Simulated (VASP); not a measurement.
# RbReO3 (Pm-3m) in VASP: further runs

RbReO3 is run at these levels: LDA; tasks: single point.

Everything below comes from runs of VASP 6.6.1. Logs are shortened: lines on timing, memory, paths and dates and some standing lists are left out, and cuts for length are marked.

## Step 1: The cell of the first run

Symmetry: Pm-3m, No. 221, cubic system. Conventional cell: a = 3.984 Å, b = 3.984 Å, c = 3.984 Å, α = 90.00°, β = 90.00°, γ = 90.00°. Rb (site symmetry m-3m) has 12 O at 2.82 Å and 8 Re at 3.45 Å within 3.7 Å. Within 2.6 Å of Re (site symmetry m-3m) lie 6 O at 1.99 Å. O (site symmetry 4/mmm) has 2 Re at 1.99 Å within 2.6 Å.

## Step 2: Single point, LDA

File INCAR:

```
SYSTEM = RbReO3
ALGO = Normal ; EDIFF = 1E-6
ENCUT = 700 ; GGA = CA
GGA_COMPAT = .False. ; ISIF = 2
ISMEAR = 0 ; LASPH = .True.
LCHARG = .True. ; LELF = .True.
LREAL = .False. ; LVHAR = .True.
LWAVE = .False. ; NBANDS = 29
NELM = 120 ; PREC = Accurate
SIGMA = 0.15
```

File KPOINTS:

```
k-points
0
Gamma
  2 2 2
  0 0 0
```

File POSCAR:

```
RbReO3
1.0
    3.9840620000      0.0000000000      0.0000000000
    0.0000000000      3.9840620000      0.0000000000
    0.0000000000      0.0000000000      3.9840620000
Rb Re O
1 1 3
Direct
    0.0000000000      0.0000000000      0.0000000000
    0.5000000000      0.5000000000      0.5000000000
    0.5000000000      0.5000000000      0.0000000000
    0.5000000000      0.0000000000      0.5000000000
    0.0000000000      0.5000000000      0.5000000000
```

Potentials or basis: VASP PAW LDA potentials, release 64 (Rb_sv, Re_sv_GW, O).

Started as:

```bash
cat potpaw_LDA.64/Rb_sv/POTCAR potpaw_LDA.64/Re_sv_GW/POTCAR potpaw_LDA.64/O/POTCAR > POTCAR
mpirun -np 1 vasp_std > vasp.out
```

OUTCAR:

```text
SYSTEM = RbReO3
   EDIFF = 1E-6
   ENCUT = 700
   GGA = CA
   ISIF = 2
   ISMEAR = 0
   LASPH = .True.
   LREAL = .False.
   NELM = 120
   PREC = Accurate

 ion  position               nearest neighbor table
   1  0.000  0.000  0.000-   3 2.82   4 2.82   5 2.82   4 2.82   5 2.82   3 2.82   5 2.82   5 2.82
                             3 2.82   4 2.82   4 2.82   3 2.82   2 3.45   2 3.45   2 3.45   2 3.45
   2  0.500  0.500  0.500-   3 1.99   4 1.99   5 1.99   3 1.99   4 1.99   5 1.99   1 3.45   1 3.45
                             1 3.45   1 3.45   1 3.45   1 3.45   1 3.45   1 3.45
   3  0.500  0.500  0.000-   2 1.99   2 1.99   1 2.82   1 2.82   1 2.82   1 2.82
   4  0.500  0.000  0.500-   2 1.99   2 1.99   1 2.82   1 2.82   1 2.82   1 2.82
   5  0.000  0.500  0.500-   2 1.99   2 1.99   1 2.82   1 2.82   1 2.82   1 2.82

  LATTYP: Found a simple cubic cell.
 ALAT       =     3.9840620000

  Lattice vectors:

 A1 = (   3.9840620000,   0.0000000000,   0.0000000000)
 A2 = (   0.0000000000,   3.9840620000,   0.0000000000)
 A3 = (   0.0000000000,   0.0000000000,   3.9840620000)

Analysis of symmetry for initial positions (statically):
=====================================================================
 Subroutine PRICEL returns:
 Original cell was already a primitive cell.

 Routine SETGRP: Setting up the symmetry group for a
 simple cubic supercell.

 Subroutine GETGRP returns: Found 48 space group operations
 (whereof 48 operations were pure point group operations)
 out of a pool of 48 trial point group operations.

The static configuration has the point symmetry O_h .

Analysis of symmetry for dynamics (positions and initial velocities):
=====================================================================
 Subroutine PRICEL returns:
 Original cell was already a primitive cell.

 Routine SETGRP: Setting up the symmetry group for a
 simple cubic supercell.

 Subroutine GETGRP returns: Found 48 space group operations
 (whereof 48 operations were pure point group operations)
 out of a pool of 48 trial point group operations.

The dynamic configuration has the point symmetry O_h .

 Subroutine INISYM returns: Found 48 space group operations
 (whereof 48 operations are pure point group operations),
 and found     1 'primitive' translations

----------------------------------------------------------------------------------------

                                     Primitive cell

  volume of cell :      63.2380

  direct lattice vectors                    reciprocal lattice vectors
     3.984062000  0.000000000  0.000000000     0.251000110  0.000000000  0.000000000
     0.000000000  3.984062000  0.000000000     0.000000000  0.251000110  0.000000000
     0.000000000  0.000000000  3.984062000     0.000000000  0.000000000  0.251000110

  length of vectors
     3.984062000  3.984062000  3.984062000     0.251000110  0.251000110  0.251000110

  position of ions in fractional coordinates (direct lattice)
     0.000000000  0.000000000  0.000000000
     0.500000000  0.500000000  0.500000000
     0.500000000  0.500000000  0.000000000
     0.500000000  0.000000000  0.500000000
     0.000000000  0.500000000  0.500000000

  ion indices of the primitive-cell ions
   primitive index   ion index
                 1           1
                 2           2
                 3           3
                 4           4
                 5           5

----------------------------------------------------------------------------------------

 KPOINTS: k-points

Automatic generation of k-mesh.
 Grid dimensions read from file:
 generate k-points for:    2    2    2

 Generating k-lattice:

  Cartesian coordinates                     Fractional coordinates (reciprocal lattice)
     0.125500055  0.000000000  0.000000000     0.500000000  0.000000000  0.000000000
     0.000000000  0.125500055  0.000000000     0.000000000  0.500000000  0.000000000
     0.000000000  0.000000000  0.125500055     0.000000000  0.000000000  0.500000000

  Length of vectors
     0.125500055  0.125500055  0.125500055

  Shift w.r.t. Gamma in fractional coordinates (k-lattice)
     0.000000000  0.000000000  0.000000000

 Subroutine IBZKPT returns following result:
 ===========================================

 Found      4 irreducible k-points:

 Following reciprocal coordinates:
            Coordinates               Weight
  0.000000  0.000000  0.000000      1.000000
  0.500000  0.000000  0.000000      3.000000
  0.500000  0.500000  0.000000      3.000000
  0.500000  0.500000  0.500000      1.000000
   k-points           NKPTS =      4   k-points in BZ     NKDIM =      4   number of bands    NBANDS=     29
   number of dos      NEDOS =    301   number of ions     NIONS =      5
   total plane-waves  NPLWV =  46656
   dimension x,y,z NGX =    36 NGY =   36 NGZ =   36
   dimension x,y,z NGXF=    72 NGYF=   72 NGZF=   72
   ions per type =               1   1   3
   NGX,Y,Z   is equivalent  to a cutoff of  15.02, 15.02, 15.02 a.u.
   NGXF,Y,Z  is equivalent  to a cutoff of  30.04, 30.04, 30.04 a.u.
 SYSTEM =  RbReO3
   PREC   = accura    normal or accurate (medium, high low for compatibility)
   ISTART =      0    job   : 0-new  1-cont  2-samecut
   ICHARG =      2    charge: 1-file 2-atom 10-const
   ISPIN  =      1    spin polarized calculation?
   LNONCOLLINEAR =      F non collinear calculations
   LSORBIT =      F    spin-orbit coupling
   LASPH  =      T    aspherical Exc in radial PAW
   ENCUT  =  700.0 eV  51.45 Ry    7.17 a.u.   8.59  8.59  8.59*2*pi/ulx,y,z
   NELM   =    120;   NELMIN=  2; NELMDL= -5     # of ELM steps
   EDIFF  = 0.1E-05   stopping-criterion for ELM
   LREAL  =      F    real-space projection
   EDIFFG = 0.1E-04   stopping-criterion for IOM
   NSW    =      0    number of steps for IOM
   IBRION =     -1    ionic relax: 0-MD 1-quasi-New 2-CG
   NFREE  =      0    steps in history (QN), initial steepest desc. (CG)
   ISIF   =      2    stress and relaxation
   ISYM   =      2    0-nonsym 1-usesym 2-fastsym
   POTIM  = 0.5000    time-step for ionic-motion
   TEBEG  =    0.0;   TEEND  =   0.0 temperature during run
   PSTRESS=    0.0 pullay stress
   NELECT =      42.0000    total number of electrons
   NUPDOWN=      -1.0000    fix difference up-down
   EMIN   =  10.00;   EMAX   =-10.00  energy-range for DOS
   EFERMI =   0.00;   METHOD = LEGACY
   ISMEAR =     0;   SIGMA  =   0.15  broadening in eV -4-tet -1-fermi 0-gaus
   EFERMI_NEDOS =   21; number of points for ismear=-14 and -15
   IALGO  =     38    algorithm
   IMIX   =      4    mixing-type and parameters
     AMIX     =   0.40;   BMIX     =  1.00
     AMIX_MAG =   1.60;   BMIX_MAG =  1.00
  volume/ion in A,a.u.               =      12.65        85.35
  Fermi-wavevector in a.u.,A,eV,Ry     =   1.428341  2.699173 27.758027  2.040157
  Thomas-Fermi vector in A             =   2.548413
   LORBIT       =      0    0 simple, 1 ext, 2 COOP (PROOUT), +10 PAW based schemes
   GGA     = CA    functional components
   LHFCALC =     F    Hartree Fock is set to
   AEXX    =    0.0000 exact exchange contribution
   IVDW    =     0    specifies the selected vdW correction
   LEPSILON=     F    determine dielectric tensor
   LRPA    =     F    only Hartree local field effects (RPA)
 non-spin polarized calculation
 Gauss-broadening in eV      SIGMA  =   0.15
  energy-cutoff  :      700.00
  volume of cell :       63.24
 maximum number of plane-waves:      2680
 NGX is ok and might be reduce to    36

 number of electron      42.0000008 magnetization

 Free energy of the ion-electron system (eV)
  ---------------------------------------------------
  ext. energy  EPLUGINS =         0.00000000
  ---------------------------------------------------
  free energy    TOTEN  =       -42.21633612 eV

  energy without entropy =      -42.13683410  energy(sigma->0) =      -42.17658511

 E-fermi :   5.8181     XC(G=0): -11.8430

 val. band max:        2.9706016164   @ k =   0.5000   0.0000   0.0000
 cond. band min:       5.9205465664   @ k =   0.5000   0.0000   0.0000
 fundamental gap:      2.9499449501
 Fermi energy:         5.8180664391

 k-point     1 :       0.0000    0.0000    0.0000
  band No.  band energies     occupation
      1     -76.8535      2.00000
      2     -38.8280      2.00000
      3     -38.8280      2.00000
      4     -38.8280      2.00000
      5     -20.2483      2.00000
      6     -14.3428      2.00000
[... 21 lines left out ...]
     28      10.8143      0.00000
     29      14.8172      0.00000

 k-point     2 :       0.5000    0.0000    0.0000
  band No.  band energies     occupation
      1     -76.8534      2.00000
      2     -38.8529      2.00000
      3     -38.8268      2.00000
      4     -38.8268      2.00000
      5     -20.1457      2.00000
      6     -14.3596      2.00000
[... 21 lines left out ...]
     28      14.0683      0.00000
     29      14.4826      0.00000

 k-point     3 :       0.5000    0.5000    0.0000
  band No.  band energies     occupation
      1     -76.8533      2.00000
      2     -38.8515      2.00000
      3     -38.8515      2.00000
      4     -38.8256      2.00000
      5     -20.0896      2.00000
      6     -13.9340      2.00000
[... 21 lines left out ...]
     28      15.7969      0.00000
     29      15.8526      0.00000

 k-point     4 :       0.5000    0.5000    0.5000
  band No.  band energies     occupation
      1     -76.8530      2.00000
      2     -38.8502      2.00000
      3     -38.8502      2.00000
      4     -38.8502      2.00000
      5     -20.0447      2.00000
      6     -12.9575      2.00000
[... 21 lines left out ...]
     28      12.6419      0.00000
     29      15.0672      0.00000

------------------------ aborting loop because EDIFF is reached ----------------------------------------

  FORCE on cell =-STRESS in cart. coord.  units (eV):
  Direction    XX          YY          ZZ          XY          YZ          ZX
  --------------------------------------------------------------------------------------
  -------------------------------------------------------------------------------------
  Total       -5.9441378     -5.9441378     -5.9441378      0.0000000      0.0000000     -0.0000000
  in kB     -150.5986882   -150.5986882   -150.5986882      0.0000000      0.0000000     -0.0000000
  external PRESSURE =    -150.5986882 kB  Pullay stress =       0.0000000 kB

 VOLUME and BASIS-vectors are now :
 -----------------------------------------------------------------------------
  energy-cutoff  :      700.00
  volume of cell :       63.24
      direct lattice vectors                 reciprocal lattice vectors
     3.984062000  0.000000000  0.000000000     0.251000110  0.000000000  0.000000000
     0.000000000  3.984062000  0.000000000     0.000000000  0.251000110  0.000000000
     0.000000000  0.000000000  3.984062000     0.000000000  0.000000000  0.251000110

 POSITION                                       TOTAL-FORCE (eV/Angst)
 -----------------------------------------------------------------------------------
      0.00000      0.00000      0.00000         0.000000      0.000000      0.000000
      1.99203      1.99203      1.99203         0.000000      0.000000      0.000000
      1.99203      1.99203      0.00000         0.000000      0.000000      0.000000
      1.99203      0.00000      1.99203         0.000000      0.000000      0.000000
      0.00000      1.99203      1.99203         0.000000      0.000000      0.000000
 -----------------------------------------------------------------------------------
    total drift:                                0.000000      0.000000      0.000000

  FREE ENERGIE OF THE ION-ELECTRON SYSTEM (eV)
  ---------------------------------------------------
  free  energy   TOTEN  =       -42.2163361232 eV

  energy  without entropy=      -42.1368341008  energy(sigma->0) =      -42.17658511
```

Run time: 14 s. Hardware: 1 thread of Intel Xeon Platinum 8488C (Sapphire Rapids), shared host; peak memory 0.18 GiB.

The run converged, but its numbers aren't listed here, since they failed a check.

Caveat: the k points lie up to 0.79 Å⁻¹ apart, too coarse for converged energies and pressures of a metal; spin-orbit coupling is left out, which moves the levels of the heavy elements.

## Step 3: Single point, LDA

File INCAR:

```
SYSTEM = RbReO3
ALGO = Normal
EDIFF = 1E-6
ENCUT = 700
GGA = CA
GGA_COMPAT = .False.
ISIF = 2
ISMEAR = 0
LASPH = .True.
LCHARG = .False.
LREAL = .False.
LWAVE = .False.
NBANDS = 29
NELM = 120
PREC = Accurate
SIGMA = 0.15
```

File KPOINTS:

```
k-points
0
Gamma
  3 3 3
  0 0 0
```

POSCAR is that of step 2.

Potentials or basis: VASP PAW LDA potentials, release 64 (Rb_sv, Re_sv_GW, O).

Started as:

```bash
cat potpaw_LDA.64/Rb_sv/POTCAR potpaw_LDA.64/Re_sv_GW/POTCAR potpaw_LDA.64/O/POTCAR > POTCAR
mpirun -np 1 vasp_std > vasp.out
```

Wall time 20 s (1 thread of AMD EPYC 7R43 (Zen 3), shared host); peak memory 0.15 GiB.

Results (log left out):

```yaml
Free_energy: -41.9245 eV
Pressure: -12.2 GPa
Band_gap_on_the_k_mesh: zero (bands 21 and 22 overlap by 3.29 eV)
```

Levels at points of the mesh, in eV from the Fermi level:
```csv
k point,band 20,band 21,band 22,band 23,band 24,band 25
"(0.00, 0.00, 0.00)",-2.99,-2.43,-2.43,-2.43,1.25,1.25
```

Caveat: the k points lie up to 0.53 Å⁻¹ apart, too coarse for converged energies and pressures of a metal; spin-orbit coupling is left out, which moves the levels of the heavy elements.

## Step 4: Single point, LDA

File INCAR:

```
ALGO = Normal
EDIFF = 1E-6
ENCUT = 700
GGA = CA
GGA_COMPAT = F
ISIF = 2
ISMEAR = 0
LASPH = T
LCHARG = F
LREAL = F
LWAVE = F
NBANDS = 29
NELM = 120
PREC = Accurate
SIGMA = 0.15
```

File KPOINTS:

```
k-points
0
Gamma
  5 5 5
```

POSCAR is that of step 3.

Started as:

```bash
cat potpaw_LDA.64/Rb_sv/POTCAR potpaw_LDA.64/Re_sv_GW/POTCAR potpaw_LDA.64/O/POTCAR > POTCAR
mpirun -np 1 vasp_std > vasp.out
```

It took 41 s on 1 thread of Intel Xeon Platinum 8259CL at 2.50GHz (Skylake/Cascade Lake), shared host; peak memory 0.19 GiB.

It converged, with:

```
Free energy            : -42.4798 eV
Pressure               : -14.3 GPa
Band gap on the k mesh : zero (bands 21 and 22 overlap by 3.77 eV)
```

Levels at points of the mesh, in eV from the Fermi level:
| k point | band 18 | band 19 | band 20 | band 21 | band 22 | band 23 | band 24 | band 25 |
| --- | --- | --- | --- | --- | --- | --- | --- | --- |
| (0.00, 0.00, 0.00) | -2.73 | -2.73 | -2.73 | -2.08 | -2.08 | -2.08 | 1.60 | 1.60 |

Caveat: the cell stands under tension; spin-orbit coupling is left out, which moves the levels of the heavy elements.

The gap in the log of VASP goes by the Fermi energy; the results here count the filled bands.